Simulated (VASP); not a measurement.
# AlRu (Pm-3m) in VASP: single point with PBE

Aim: the single point of AlRu with PBE.

All numbers are computed with VASP 6.6.1; they aren't measurements. Logs are shortened: lines on timing, memory, paths and dates and some standing lists are left out, and cuts for length are marked.

### Step 1. The cell of the first run

It takes space group Pm-3m (No. 221, cubic). The conventional cell has a = 3.004 Å, b = 3.004 Å, c = 3.004 Å, α = 90.00°, β = 90.00°, γ = 90.00°. Ru (site symmetry m-3m) has 8 Al at 2.60 Å and 6 Ru at 3.00 Å within 3.4 Å. Al (site symmetry m-3m) has 8 Ru at 2.60 Å and 6 Al at 3.00 Å within 3.4 Å.

### Step 2. Single point, PBE

File INCAR:

```
SYSTEM = AlRu
  PREC = Accurate
  ENCUT = 500
  EDIFF = 1E-6
  ISMEAR = 0
  SIGMA = 0.1
  LREAL = .FALSE.
  LASPH = .TRUE.
  NELM = 120
  ALGO = Normal
  ISIF = 2
  LWAVE = .FALSE.
  LCHARG = .FALSE.
  GGA = PE
  NBANDS = 16
  GGA_COMPAT = .FALSE.
```

File KPOINTS:

```
Automatic mesh
0
G
  14 14 14
  0 0 0
```

File POSCAR:

```
AlRu
1.0
    3.0037825166      0.0000000000      0.0000000000
    0.0000000000      3.0037825166      0.0000000000
    0.0000000000      0.0000000000      3.0037825166
Ru Al
1 1
Direct
    0.0000000000      0.0000000000      0.0000000000
    0.5000000000      0.5000000000      0.5000000000
```

Potentials or basis: VASP PAW PBE potentials, release 64 (Ru_pv, Al).

Command:

```bash
cat potpaw_PBE.64/Ru_pv/POTCAR potpaw_PBE.64/Al/POTCAR > POTCAR
mpirun -np 1 vasp_std > vasp.out
```

OUTCAR:

```text
SYSTEM = AlRu
   PREC = Accurate
   ENCUT = 500
   EDIFF = 1E-6
   ISMEAR = 0
   LREAL = .FALSE.
   LASPH = .TRUE.
   NELM = 120
   ISIF = 2
   GGA = PE

 ion  position               nearest neighbor table
   1  0.000  0.000  0.000-   2 2.60   2 2.60   2 2.60   2 2.60   2 2.60   2 2.60   2 2.60   2 2.60

   2  0.500  0.500  0.500-   1 2.60   1 2.60   1 2.60   1 2.60   1 2.60   1 2.60   1 2.60   1 2.60

  LATTYP: Found a simple cubic cell.
 ALAT       =     3.0037825166

  Lattice vectors:

 A1 = (   3.0037825166,   0.0000000000,   0.0000000000)
 A2 = (   0.0000000000,   3.0037825166,   0.0000000000)
 A3 = (   0.0000000000,   0.0000000000,   3.0037825166)

Analysis of symmetry for initial positions (statically):
=====================================================================
 Subroutine PRICEL returns:
 Original cell was already a primitive cell.

 Routine SETGRP: Setting up the symmetry group for a
 simple cubic supercell.

 Subroutine GETGRP returns: Found 48 space group operations
 (whereof 48 operations were pure point group operations)
 out of a pool of 48 trial point group operations.

The static configuration has the point symmetry O_h .

Analysis of symmetry for dynamics (positions and initial velocities):
=====================================================================
 Subroutine PRICEL returns:
 Original cell was already a primitive cell.

 Routine SETGRP: Setting up the symmetry group for a
 simple cubic supercell.

 Subroutine GETGRP returns: Found 48 space group operations
 (whereof 48 operations were pure point group operations)
 out of a pool of 48 trial point group operations.

The dynamic configuration has the point symmetry O_h .

 Subroutine INISYM returns: Found 48 space group operations
 (whereof 48 operations are pure point group operations),
 and found     1 'primitive' translations

----------------------------------------------------------------------------------------

                                     Primitive cell

  volume of cell :      27.1023

  direct lattice vectors                    reciprocal lattice vectors
     3.003782517  0.000000000  0.000000000     0.332913583  0.000000000  0.000000000
     0.000000000  3.003782517  0.000000000     0.000000000  0.332913583  0.000000000
     0.000000000  0.000000000  3.003782517     0.000000000  0.000000000  0.332913583

  length of vectors
     3.003782517  3.003782517  3.003782517     0.332913583  0.332913583  0.332913583

  position of ions in fractional coordinates (direct lattice)
     0.000000000  0.000000000  0.000000000
     0.500000000  0.500000000  0.500000000

  ion indices of the primitive-cell ions
   primitive index   ion index
                 1           1
                 2           2

----------------------------------------------------------------------------------------

 KPOINTS: Automatic mesh

Automatic generation of k-mesh.
 Grid dimensions read from file:
 generate k-points for:   14   14   14

 Generating k-lattice:

  Cartesian coordinates                     Fractional coordinates (reciprocal lattice)
     0.023779542  0.000000000  0.000000000     0.071428571  0.000000000  0.000000000
     0.000000000  0.023779542  0.000000000     0.000000000  0.071428571  0.000000000
     0.000000000  0.000000000  0.023779542     0.000000000  0.000000000  0.071428571

  Length of vectors
     0.023779542  0.023779542  0.023779542

  Shift w.r.t. Gamma in fractional coordinates (k-lattice)
     0.000000000  0.000000000  0.000000000

 Subroutine IBZKPT returns following result:
 ===========================================

 Found    120 irreducible k-points:

 Following reciprocal coordinates:
            Coordinates               Weight
  0.000000  0.000000  0.000000      1.000000
  0.071429  0.000000  0.000000      6.000000
  0.142857  0.000000  0.000000      6.000000
  0.214286  0.000000  0.000000      6.000000
  0.285714  0.000000  0.000000      6.000000
  0.357143  0.000000  0.000000      6.000000
[... 16 lines left out ...]
  0.285714  0.214286  0.000000     24.000000
  0.357143  0.214286  0.000000     24.000000
 [... further k-points ...]
   k-points           NKPTS =    120   k-points in BZ     NKDIM =    120   number of bands    NBANDS=     16
   number of dos      NEDOS =    301   number of ions     NIONS =      2
   total plane-waves  NPLWV =  13824
   dimension x,y,z NGX =    24 NGY =   24 NGZ =   24
   dimension x,y,z NGXF=    48 NGYF=   48 NGZF=   48
   ions per type =               1   1
   NGX,Y,Z   is equivalent  to a cutoff of  13.28, 13.28, 13.28 a.u.
   NGXF,Y,Z  is equivalent  to a cutoff of  26.57, 26.57, 26.57 a.u.
 SYSTEM =  AlRu
   PREC   = accura    normal or accurate (medium, high low for compatibility)
   ISTART =      0    job   : 0-new  1-cont  2-samecut
   ICHARG =      2    charge: 1-file 2-atom 10-const
   ISPIN  =      1    spin polarized calculation?
   LNONCOLLINEAR =      F non collinear calculations
   LSORBIT =      F    spin-orbit coupling
   LASPH  =      T    aspherical Exc in radial PAW
   ENCUT  =  500.0 eV  36.75 Ry    6.06 a.u.   5.48  5.48  5.48*2*pi/ulx,y,z
   NELM   =    120;   NELMIN=  2; NELMDL= -5     # of ELM steps
   EDIFF  = 0.1E-05   stopping-criterion for ELM
   LREAL  =      F    real-space projection
   EDIFFG = 0.1E-04   stopping-criterion for IOM
   NSW    =      0    number of steps for IOM
   IBRION =     -1    ionic relax: 0-MD 1-quasi-New 2-CG
   NFREE  =      0    steps in history (QN), initial steepest desc. (CG)
   ISIF   =      2    stress and relaxation
   ISYM   =      2    0-nonsym 1-usesym 2-fastsym
   POTIM  = 0.5000    time-step for ionic-motion
   TEBEG  =    0.0;   TEEND  =   0.0 temperature during run
   PSTRESS=    0.0 pullay stress
   NELECT =      17.0000    total number of electrons
   NUPDOWN=      -1.0000    fix difference up-down
   EMIN   =  10.00;   EMAX   =-10.00  energy-range for DOS
   EFERMI =   0.00;   METHOD = LEGACY
   ISMEAR =     0;   SIGMA  =   0.10  broadening in eV -4-tet -1-fermi 0-gaus
   EFERMI_NEDOS =   21; number of points for ismear=-14 and -15
   IALGO  =     38    algorithm
   IMIX   =      4    mixing-type and parameters
     AMIX     =   0.40;   BMIX     =  1.00
     AMIX_MAG =   1.60;   BMIX_MAG =  1.00
  volume/ion in A,a.u.               =      13.55        91.45
  Fermi-wavevector in a.u.,A,eV,Ry     =   1.401380  2.648225 26.720027  1.963867
  Thomas-Fermi vector in A             =   2.524247
   LORBIT       =      0    0 simple, 1 ext, 2 COOP (PROOUT), +10 PAW based schemes
   GGA     = PE    functional components
   LHFCALC =     F    Hartree Fock is set to
   AEXX    =    0.0000 exact exchange contribution
   IVDW    =     0    specifies the selected vdW correction
   LEPSILON=     F    determine dielectric tensor
   LRPA    =     F    only Hartree local field effects (RPA)
 non-spin polarized calculation
 Gauss-broadening in eV      SIGMA  =   0.10
  energy-cutoff  :      500.00
  volume of cell :       27.10
 maximum number of plane-waves:       715
 NGX is ok and might be reduce to    24

 number of electron      16.9999996 magnetization

 Free energy of the ion-electron system (eV)
  ---------------------------------------------------
  ext. energy  EPLUGINS =         0.00000000
  ---------------------------------------------------
  free energy    TOTEN  =       -14.25808616 eV

  energy without entropy =      -14.24825164  energy(sigma->0) =      -14.25316890

 E-fermi :  10.5435     XC(G=0): -12.5038

 val. band max:       10.5283956660   @ k =   0.5000   0.2857   0.1429
 cond. band min:      10.5442232325   @ k =   0.1429   0.0714   0.0714
 fundamental gap:      0.0158275665
 Fermi energy:        10.5434723114

 k-point     1 :       0.0000    0.0000    0.0000
  band No.  band energies     occupation
      1     -31.2162      2.00000
      2     -31.2162      2.00000
      3     -31.2162      2.00000
      4       0.9420      2.00000
      5       7.0476      2.00000
      6       7.0476      2.00000
[... 8 lines left out ...]
     15      22.6730      0.00000
     16      25.4229      0.00000

 k-point     2 :       0.0714    0.0000    0.0000
  band No.  band energies     occupation
      1     -31.2262      2.00000
      2     -31.2153      2.00000
      3     -31.2153      2.00000
      4       1.0391      2.00000
      5       7.0806      2.00000
      6       7.0815      2.00000
[... 8 lines left out ...]
     15      22.6731      0.00000
     16      25.7319      0.00000

 k-point     3 :       0.1429    0.0000    0.0000
  band No.  band energies     occupation
      1     -31.2542      2.00000
      2     -31.2130      2.00000
      3     -31.2130      2.00000
      4       1.3260      2.00000
      5       7.1518      2.00000
      6       7.1790      2.00000
[... 8 lines left out ...]
     15      22.6757      0.00000
     16      26.7117      0.00000

 k-point     4 :       0.2143    0.0000    0.0000
  band No.  band energies     occupation
      1     -31.2943      2.00000
      2     -31.2095      2.00000
      3     -31.2095      2.00000
      4       1.7901      2.00000
      5       7.1731      2.00000
      6       7.3263      2.00000
[... 8 lines left out ...]
     15      23.0434      0.00000
     16      27.5562      0.00000

 k-point     5 :       0.2857    0.0000    0.0000
  band No.  band energies     occupation
      1     -31.3387      2.00000
      2     -31.2058      2.00000
      3     -31.2058      2.00000
      4       2.4117      2.00000
      5       7.0056      2.00000
      6       7.5000      2.00000
[... 8 lines left out ...]
     15      23.3875      0.00000
     16      26.2340      0.00000

 k-point     6 :       0.3571    0.0000    0.0000
  band No.  band energies     occupation
      1     -31.3785      2.00000
      2     -31.2024      2.00000
      3     -31.2024      2.00000
      4       3.1642      2.00000
      5       6.5417      2.00000
      6       7.6670      2.00000
[... 8 lines left out ...]
     15      23.6033      0.00000
     16      24.9506      0.00000

 k-point     7 :       0.4286    0.0000    0.0000
  band No.  band energies     occupation
      1     -31.4059      2.00000
      2     -31.2000      2.00000
      3     -31.2000      2.00000
      4       4.0101      2.00000
      5       5.8144      2.00000
      6       7.7893      2.00000
[... 8 lines left out ...]
     15      23.7104      0.00000
     16      23.7871      0.00000

 k-point     8 :       0.5000    0.0000    0.0000
  band No.  band energies     occupation
      1     -31.4156      2.00000
      2     -31.1992      2.00000
      3     -31.1992      2.00000
      4       4.7696      2.00000
      5       5.0813      2.00000
      6       7.8345      2.00000
[... 8 lines left out ...]
     15      23.1262      0.00000
     16      23.1262      0.00000

 k-point     9 :       0.0714    0.0714    0.0000
  band No.  band energies     occupation
      1     -31.2258      2.00000
      2     -31.2249      2.00000
      3     -31.2145      2.00000
      4       1.1354      2.00000
      5       7.1134      2.00000
      6       7.1175      2.00000
[... 8 lines left out ...]
     15      22.6733      0.00000
     16      26.0120      0.00000
[... 172 lines left out ...]
 k-point    19 :       0.3571    0.1429    0.0000
  band No.  band energies     occupation
      1     -31.3741      2.00000
      2     -31.2391      2.00000
      3     -31.1991      2.00000
      4       3.4536      2.00000
      5       6.6208      2.00000
      6       7.8341      2.00000
[... 8 lines left out ...]
     15      23.5304      0.00000
     16      24.8172      0.00000

 k-point    20 :       0.4286    0.1429    0.0000
  band No.  band energies     occupation
      1     -31.4012      2.00000
      2     -31.2365      2.00000
      3     -31.1968      2.00000
      4       4.2511      2.00000
      5       5.9147      2.00000
      6       7.9823      2.00000
[... 8 lines left out ...]
     15      22.6745      0.00000
     16      23.6715      0.00000

 k-point    21 :       0.5000    0.1429    0.0000
  band No.  band energies     occupation
      1     -31.4109      2.00000
      2     -31.2356      2.00000
      3     -31.1959      2.00000
      4       5.0057      2.00000
      5       5.1830      2.00000
      6       8.0432      2.00000
[... 8 lines left out ...]
     15      22.6743      0.00000
     16      22.7058      0.00000

 k-point    22 :       0.2143    0.2143    0.0000
  band No.  band energies     occupation
      1     -31.2887      2.00000
      2     -31.2843      2.00000
      3     -31.2029      2.00000
      4       2.5663      2.00000
      5       7.3084      2.00000
      6       7.6584      2.00000
[... 8 lines left out ...]
     15      25.0710      0.00000
     16      25.1592      0.00000

 k-point    23 :       0.2857    0.2143    0.0000
  band No.  band energies     occupation
      1     -31.3303      2.00000
      2     -31.2819      2.00000
      3     -31.1991      2.00000
      4       3.1196      2.00000
      5       7.1154      2.00000
      6       7.8539      2.00000
[... 8 lines left out ...]
     15      24.0595      0.00000
     16      25.7491      0.00000

 k-point    24 :       0.3571    0.2143    0.0000
  band No.  band energies     occupation
      1     -31.3693      2.00000
      2     -31.2779      2.00000
      3     -31.1957      2.00000
      4       3.7677      2.00000
      5       6.6715      2.00000
      6       8.0452      2.00000
[... 8 lines left out ...]
     15      22.9705      0.00000
     16      24.8001      0.00000

 [... further k-points ...]
[... 5 lines left out ...]
  --------------------------------------------------------------------------------------
  -------------------------------------------------------------------------------------
  Total        0.0049393      0.0049393      0.0049393     -0.0000000     -0.0000000     -0.0000000
  in kB        0.2919929      0.2919929      0.2919929     -0.0000000     -0.0000000     -0.0000000
  external PRESSURE =       0.2919929 kB  Pullay stress =       0.0000000 kB

 VOLUME and BASIS-vectors are now :
 -----------------------------------------------------------------------------
  energy-cutoff  :      500.00
  volume of cell :       27.10
      direct lattice vectors                 reciprocal lattice vectors
     3.003782517  0.000000000  0.000000000     0.332913583  0.000000000  0.000000000
     0.000000000  3.003782517  0.000000000     0.000000000  0.332913583  0.000000000
     0.000000000  0.000000000  3.003782517     0.000000000  0.000000000  0.332913583

 POSITION                                       TOTAL-FORCE (eV/Angst)
 -----------------------------------------------------------------------------------
      0.00000      0.00000      0.00000         0.000000      0.000000      0.000000
      1.50189      1.50189      1.50189         0.000000      0.000000      0.000000
 -----------------------------------------------------------------------------------
    total drift:                                0.000000      0.000000      0.000000

  FREE ENERGIE OF THE ION-ELECTRON SYSTEM (eV)
  ---------------------------------------------------
  free  energy   TOTEN  =       -14.2580861627 eV

  energy  without entropy=      -14.2482516355  energy(sigma->0) =      -14.25316890
```

Run time: 13 s. Hardware: 1 thread of Intel Xeon (Emerald Rapids), shared host; peak memory 0.17 GiB.

Results:

* Free energy: -14.2581 eV
* Pressure: 0.0 GPa
* Band gap on the k mesh: zero (an odd number of electrons rules out a gap without spin polarisation)
